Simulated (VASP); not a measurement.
# Si3N4 (P6_3/m) in VASP: relaxation of cell and atoms with PBE+D3(BJ)

Aim: the relaxation of cell and atoms of Si3N4 with PBE+D3(BJ).

All numbers are computed with VASP 6.6.1; they aren't measurements. Logs are shortened: lines on timing, memory, paths and dates and some standing lists are left out, and cuts for length are marked.

### Step 1. The cell of the first run

It takes space group P6_3/m (No. 176, hexagonal). Conventional cell: a = 7.619 Å, b = 7.619 Å, c = 2.911 Å, α = 90.00°, β = 90.00°, γ = 120.00°. Within 2.3 Å of Si (site symmetry m) lie 4 N at 1.73 to 1.74 Å. Within 2.3 Å of N (site symmetry -6) lie 3 Si at 1.73 Å. N (site symmetry m) has 3 Si at 1.74 Å within 2.3 Å.

### Step 2. Relaxation of cell and atoms, PBE+D3(BJ)

INCAR

```
SYSTEM = Si3N4
  PREC = Accurate
  ENCUT = 600
  EDIFF = 1E-7
  ISMEAR = 0
  SIGMA = 0.02
  LREAL = .FALSE.
  LASPH = .TRUE.
  NELM = 100
  ALGO = Normal
  ISIF = 3
  LWAVE = .FALSE.
  LCHARG = .FALSE.
  GGA = PE
  IVDW = 12
  IBRION = 2
  NSW = 100
  EDIFFG = -0.005
```

KPOINTS

```
regular mesh
0
G
  6 6 8
  0 0 0
```

POSCAR

```
Si3N4
1.0
    7.6190526370      0.0000000000      0.0000000000
   -3.8095263185      6.5982931364      0.0000000000
    0.0000000000      0.0000000000      2.9113636907
Si N
6 8
Direct
    0.1741197414      0.7679185516      0.2500000000
    0.4062011898      0.1741197414      0.7500000000
    0.2320814484      0.4062011898      0.2500000000
    0.8258802586      0.2320814484      0.7500000000
    0.5937988102      0.8258802586      0.2500000000
    0.7679185516      0.5937988102      0.7500000000
    0.3333333333      0.6666666667      0.2500000000
    0.6666666667      0.3333333333      0.7500000000
    0.3299555990      0.0299427533      0.2500000000
    0.3000128457      0.3299555990      0.7500000000
    0.9700572467      0.3000128457      0.2500000000
    0.6700444010      0.9700572467      0.7500000000
    0.6999871543      0.6700444010      0.2500000000
    0.0299427533      0.6999871543      0.7500000000
```

Potentials or basis: VASP PAW PBE potentials, release 64 (Si, N).

Run with:

```
> cat potpaw_PBE.64/Si/POTCAR potpaw_PBE.64/N/POTCAR > POTCAR
> mpirun -np 1 vasp_std > vasp.out
```

OUTCAR:

```text
SYSTEM = Si3N4
   PREC = Accurate
   ENCUT = 600
   EDIFF = 1E-7
   ISMEAR = 0
   LREAL = .FALSE.
   LASPH = .TRUE.
   NELM = 100
   ISIF = 3
   GGA = PE
   IVDW = 12
   IBRION = 2
   NSW = 100
   EDIFFG = -0.005
 IVDW          = 12

 ion  position               nearest neighbor table
   1  0.174  0.768  0.250-   7 1.73   9 1.74  14 1.74  14 1.74   3 3.00   5 3.00   2 3.06   2 3.06
                             6 3.06   6 3.06
   2  0.406  0.174  0.750-   8 1.73  10 1.74   9 1.74   9 1.74   6 3.00   4 3.00   1 3.06   1 3.06
                             3 3.06   3 3.06
   3  0.232  0.406  0.250-   7 1.73  11 1.74  10 1.74  10 1.74   5 3.00   1 3.00   2 3.06   2 3.06
                             4 3.06   4 3.06
   4  0.826  0.232  0.750-   8 1.73  12 1.74  11 1.74  11 1.74   6 3.00   2 3.00   5 3.06   5 3.06
                             3 3.06   3 3.06
   5  0.594  0.826  0.250-   7 1.73  13 1.74  12 1.74  12 1.74   3 3.00   1 3.00   4 3.06   4 3.06
                             6 3.06   6 3.06
   6  0.768  0.594  0.750-   8 1.73  14 1.74  13 1.74  13 1.74   2 3.00   4 3.00   5 3.06   5 3.06
                             1 3.06   1 3.06
   7  0.333  0.667  0.250-   1 1.73   5 1.73   3 1.73
   8  0.667  0.333  0.750-   4 1.73   2 1.73   6 1.73
   9  0.330  0.030  0.250-   1 1.74   2 1.74   2 1.74
  10  0.300  0.330  0.750-   2 1.74   3 1.74   3 1.74
  11  0.970  0.300  0.250-   3 1.74   4 1.74   4 1.74
  12  0.670  0.970  0.750-   4 1.74   5 1.74   5 1.74
  13  0.700  0.670  0.250-   5 1.74   6 1.74   6 1.74
  14  0.030  0.700  0.750-   6 1.74   1 1.74   1 1.74

  LATTYP: Found a hexagonal cell.
 ALAT       =     7.6190526370
 C/A-ratio  =     0.3821162327

  Lattice vectors:

 A1 = (   7.6190526370,   0.0000000000,   0.0000000000)
 A2 = (  -3.8095263185,   6.5982931364,   0.0000000000)
 A3 = (   0.0000000000,   0.0000000000,   2.9113636907)

Analysis of symmetry for initial positions (statically):
=====================================================================
 Subroutine PRICEL returns:
 Original cell was already a primitive cell.

 Routine SETGRP: Setting up the symmetry group for a
 hexagonal supercell.

 Subroutine GETGRP returns: Found 12 space group operations
 (whereof  6 operations were pure point group operations)
 out of a pool of 24 trial point group operations.

The static configuration has the point symmetry S_6 .
 The point group associated with its full space group is C_6h.

Analysis of symmetry for dynamics (positions and initial velocities):
=====================================================================
 Subroutine PRICEL returns:
 Original cell was already a primitive cell.

 Routine SETGRP: Setting up the symmetry group for a
 hexagonal supercell.

 Subroutine GETGRP returns: Found 12 space group operations
 (whereof  6 operations were pure point group operations)
 out of a pool of 24 trial point group operations.

The dynamic configuration has the point symmetry S_6 .
 The point group associated with its full space group is C_6h.

 Subroutine INISYM returns: Found 12 space group operations
 (whereof  6 operations are pure point group operations),
 and found     1 'primitive' translations

----------------------------------------------------------------------------------------

                                     Primitive cell

  volume of cell :     146.3622

  direct lattice vectors                    reciprocal lattice vectors
     7.619052637  0.000000000  0.000000000     0.131249914  0.075777173  0.000000000
    -3.809526319  6.598293136  0.000000000     0.000000000  0.151554346  0.000000000
     0.000000000  0.000000000  2.911363691     0.000000000  0.000000000  0.343481649

  length of vectors
     7.619052637  7.619052637  2.911363691     0.151554346  0.151554346  0.343481649

  position of ions in fractional coordinates (direct lattice)
     0.174119741  0.767918552  0.250000000
     0.406201190  0.174119741  0.750000000
     0.232081448  0.406201190  0.250000000
     0.825880259  0.232081448  0.750000000
     0.593798810  0.825880259  0.250000000
     0.767918552  0.593798810  0.750000000
     0.333333333  0.666666667  0.250000000
     0.666666667  0.333333333  0.750000000
     0.329955599  0.029942753  0.250000000
     0.300012846  0.329955599  0.750000000
     0.970057247  0.300012846  0.250000000
     0.670044401  0.970057247  0.750000000
     0.699987154  0.670044401  0.250000000
     0.029942753  0.699987154  0.750000000

  ion indices of the primitive-cell ions
   primitive index   ion index
                 1           1
                 2           2
                 3           3
                 4           4
                 5           5
                 6           6
                 7           7
                 8           8
                 9           9
                10          10
                11          11
                12          12
                13          13
                14          14

----------------------------------------------------------------------------------------

 KPOINTS: regular mesh

Automatic generation of k-mesh.
 Grid dimensions read from file:
 generate k-points for:    6    6    8

 Generating k-lattice:

  Cartesian coordinates                     Fractional coordinates (reciprocal lattice)
     0.021874986  0.012629529  0.000000000     0.166666667  0.000000000  0.000000000
     0.000000000  0.025259058  0.000000000     0.000000000  0.166666667  0.000000000
     0.000000000  0.000000000  0.042935206     0.000000000  0.000000000  0.125000000

  Length of vectors
     0.025259058  0.025259058  0.042935206

  Shift w.r.t. Gamma in fractional coordinates (k-lattice)
     0.000000000  0.000000000  0.000000000

 Subroutine IBZKPT returns following result:
 ===========================================

 Found     40 irreducible k-points:

 Following reciprocal coordinates:
            Coordinates               Weight
  0.000000  0.000000  0.000000      1.000000
  0.166667  0.000000  0.000000      6.000000
  0.333333  0.000000  0.000000      6.000000
  0.500000  0.000000  0.000000      3.000000
  0.166667  0.166667  0.000000      6.000000
  0.333333  0.166667  0.000000      6.000000
[... 16 lines left out ...]
 -0.333333  0.500000 -0.250000     12.000000
  0.333333  0.333333  0.250000      4.000000
 [... further k-points ...]
   k-points           NKPTS =     40   k-points in BZ     NKDIM =     40   number of bands    NBANDS=     40
   number of dos      NEDOS =    301   number of ions     NIONS =     14
   total plane-waves  NPLWV =  98304
   dimension x,y,z NGX =    64 NGY =   64 NGZ =   24
   dimension x,y,z NGXF=   128 NGYF=  128 NGZF=   48
   ions per type =               6   8
   NGX,Y,Z   is equivalent  to a cutoff of  13.96, 13.96, 13.70 a.u.
   NGXF,Y,Z  is equivalent  to a cutoff of  27.93, 27.93, 27.41 a.u.
 SYSTEM =  Si3N4
   PREC   = accura    normal or accurate (medium, high low for compatibility)
   ISTART =      0    job   : 0-new  1-cont  2-samecut
   ICHARG =      2    charge: 1-file 2-atom 10-const
   ISPIN  =      1    spin polarized calculation?
   LNONCOLLINEAR =      F non collinear calculations
   LSORBIT =      F    spin-orbit coupling
   LASPH  =      T    aspherical Exc in radial PAW
   ENCUT  =  600.0 eV  44.10 Ry    6.64 a.u.  15.22 15.22  5.81*2*pi/ulx,y,z
   NELM   =    100;   NELMIN=  2; NELMDL= -5     # of ELM steps
   EDIFF  = 0.1E-06   stopping-criterion for ELM
   LREAL  =      F    real-space projection
   EDIFFG = -.5E-02   stopping-criterion for IOM
   NSW    =    100    number of steps for IOM
   IBRION =      2    ionic relax: 0-MD 1-quasi-New 2-CG
   NFREE  =      1    steps in history (QN), initial steepest desc. (CG)
   ISIF   =      3    stress and relaxation
   ISYM   =      2    0-nonsym 1-usesym 2-fastsym
   POTIM  = 0.5000    time-step for ionic-motion
   TEBEG  =    0.0;   TEEND  =   0.0 temperature during run
   PSTRESS=    0.0 pullay stress
   NELECT =      64.0000    total number of electrons
   NUPDOWN=      -1.0000    fix difference up-down
   EMIN   =  10.00;   EMAX   =-10.00  energy-range for DOS
   EFERMI =   0.00;   METHOD = LEGACY
   ISMEAR =     0;   SIGMA  =   0.02  broadening in eV -4-tet -1-fermi 0-gaus
   EFERMI_NEDOS =   21; number of points for ismear=-14 and -15
   IALGO  =     38    algorithm
   IMIX   =      4    mixing-type and parameters
     AMIX     =   0.40;   BMIX     =  1.00
     AMIX_MAG =   1.60;   BMIX_MAG =  1.00
  volume/ion in A,a.u.               =      10.45        70.55
  Fermi-wavevector in a.u.,A,eV,Ry     =   1.242582  2.348140 21.007540  1.544011
  Thomas-Fermi vector in A             =   2.376930
   LORBIT       =      0    0 simple, 1 ext, 2 COOP (PROOUT), +10 PAW based schemes
   GGA     = PE    functional components
   LHFCALC =     F    Hartree Fock is set to
   AEXX    =    0.0000 exact exchange contribution
   IVDW    =    12    specifies the selected vdW correction
   LEPSILON=     F    determine dielectric tensor
   LRPA    =     F    only Hartree local field effects (RPA)
 conjugate gradient relaxation of ions
 non-spin polarized calculation
 Gauss-broadening in eV      SIGMA  =   0.02
  energy-cutoff  :      600.00
  volume of cell :      146.36
 maximum number of plane-waves:      4912
 NGX is ok and might be reduce to    64

--------------------------------------- Ionic step        1  -------------------------------------------

 number of electron      63.9999995 magnetization

 Free energy of the ion-electron system (eV)
  ---------------------------------------------------
  ext. energy  EPLUGINS =         0.00000000
  ---------------------------------------------------
  free energy    TOTEN  =      -114.52668684 eV

  energy without entropy =     -114.52668684  energy(sigma->0) =     -114.52668684

------------------------ aborting loop because EDIFF is reached ----------------------------------------

 Edisp (eV)   -3.58066

 E8    (eV) :    -1.2747

  FORCE on cell =-STRESS in cart. coord.  units (eV):
  Direction    XX          YY          ZZ          XY          YZ          ZX
  --------------------------------------------------------------------------------------
  -------------------------------------------------------------------------------------
  Total      -0.31983    -0.31983    -0.37337     0.00000     0.00000     0.00000
  in kB      -3.50104    -3.50104    -4.08718     0.00000     0.00000     0.00000
  external pressure =       -3.70 kB  Pullay stress =        0.00 kB
[... 85 lines left out ...]
  energy  without entropy=     -118.1071501634  energy(sigma->0) =     -118.10715016

--------------------------------------- Ionic step        3  -------------------------------------------

 number of electron      63.9999995 magnetization

 Free energy of the ion-electron system (eV)
  ---------------------------------------------------
  ext. energy  EPLUGINS =         0.00000000
  ---------------------------------------------------
  free energy    TOTEN  =      -114.52133481 eV

  energy without entropy =     -114.52133481  energy(sigma->0) =     -114.52133481

 E-fermi :   6.8452     XC(G=0): -10.7905

 val. band max:        6.7168237950   @ k =   0.0000   0.0000   0.1250
 cond. band min:      11.0415626212   @ k =   0.0000   0.0000   0.0000
 fundamental gap:      4.3247388262
 Fermi energy:         6.8452395771

 k-point     1 :       0.0000    0.0000    0.0000
  band No.  band energies     occupation
      1     -11.4694      2.00000
      2     -10.0111      2.00000
      3     -10.0111      2.00000
      4      -9.3797      2.00000
      5      -9.2437      2.00000
      6      -9.2437      2.00000
[... 1021 lines left out ...]
     39      14.2507      0.00000
     40      14.4797      0.00000

 [... further k-points ...]

------------------------ aborting loop because EDIFF is reached ----------------------------------------

 Edisp (eV)   -3.58628

 E8    (eV) :    -1.2767

  FORCE on cell =-STRESS in cart. coord.  units (eV):
  Direction    XX          YY          ZZ          XY          YZ          ZX
  --------------------------------------------------------------------------------------
  -------------------------------------------------------------------------------------
  Total       0.01755     0.01755    -0.00964     0.00000     0.00000     0.00000
  in kB       0.19246     0.19246    -0.10571     0.00000     0.00000     0.00000
  external pressure =        0.09 kB  Pullay stress =        0.00 kB
[... 29 lines left out ...]
  FREE ENERGIE OF THE ION-ELECTRON SYSTEM (eV)
  ---------------------------------------------------
  free  energy   TOTEN  =      -118.1076180122 eV

  energy  without entropy=     -118.1076180122  energy(sigma->0) =     -118.10761801

 reached required accuracy - stopping structural energy minimisation
```

It took 27 min on 1 thread of Intel Xeon 8259CL, shared host; peak memory 0.43 GiB.

What came out:

* Free energy: -118.1076 eV
* Relaxed volume: 10.44 Å³/atom
* Relaxed cell: a = 7.615 Å, b = 7.615 Å, c = 2.910 Å, α = 90.00°, β = 90.00°, γ = 120.00°
* Space group after relaxing (to 0.1 Å): P6_3/m (No. 176)
* Energy gained by relaxing: 0.0 meV/atom
* Ionic steps: 3
* Pressure after relaxing: 0.0 GPa
* Band gap on the k mesh: 4.32 eV (least direct gap 4.51 eV)
* Dispersion energy per atom: -0.256 eV

Forces on the atoms (eV/Å):
```
Si  -0.002 -0.002  0.000
Si   0.001 -0.003  0.000
Si   0.003 -0.001  0.000
Si   0.002  0.002  0.000
Si  -0.001  0.003  0.000
Si  -0.003  0.001  0.000
N    0.000  0.000  0.000
N    0.000  0.000  0.000
N    0.001 -0.002  0.000
N    0.002 -0.001  0.000
N    0.002  0.002  0.000
N   -0.001  0.002  0.000
N   -0.002  0.001  0.000
N   -0.002 -0.002  0.000
```

The path:
| step | energy change (eV) | largest force (eV/Å) | pressure (GPa) | volume (Å³) |
| --- | --- | --- | --- | --- |
| 1 | 0.0000 | 0.0102 | -0.37 | 146.36 |
| 2 | 0.0002 | 0.0170 | 0.51 | 145.85 |
| 3 | -0.0003 | 0.0026 | 0.01 | 146.14 |

Final structure:
```
Si N
1.0
     7.61541    0.00000    0.00000
    -3.80770    6.59514    0.00000
     0.00000    0.00000    2.90974
Si N
6 8
Cartesian
  -1.5978 5.0645 0.7274
  2.4306 1.1485 2.1823
  0.2207 2.6792 0.7274
  5.4055 1.5307 2.1823
  1.3771 5.4467 0.7274
  3.5870 3.9160 2.1823
  0.0000 4.3968 0.7274
  3.8077 2.1984 2.1823
  2.3987 0.1974 0.7274
  1.0284 2.1760 2.1823
  6.2451 1.9786 0.7274
  1.4090 6.3977 2.1823
  2.7793 4.4191 0.7274
  -2.4374 4.6165 2.1823
```

Levels at points of the mesh, in eV from the valence-band top:
```tsv
k point	band 29	band 30	band 31	band 32	band 33	band 34	band 35	band 36
(0.00, 0.00, 0.00)	-1.27	-0.45	-0.38	-0.19	4.32	4.75	4.90	4.90
(0.50, 0.00, 0.00)	-1.34	-0.76	-0.32	-0.25	4.62	4.72	4.87	5.28
(0.00, 0.00, 0.50)	-1.60	-1.60	-1.33	-1.33	4.72	4.72	4.72	4.72
(0.50, 0.00, 0.50)	-1.48	-1.48	-1.04	-1.04	4.79	4.79	5.86	5.86
```

A k mesh can miss the band edges. A hybrid or GW would open this gap; PBE tends to underestimate it.
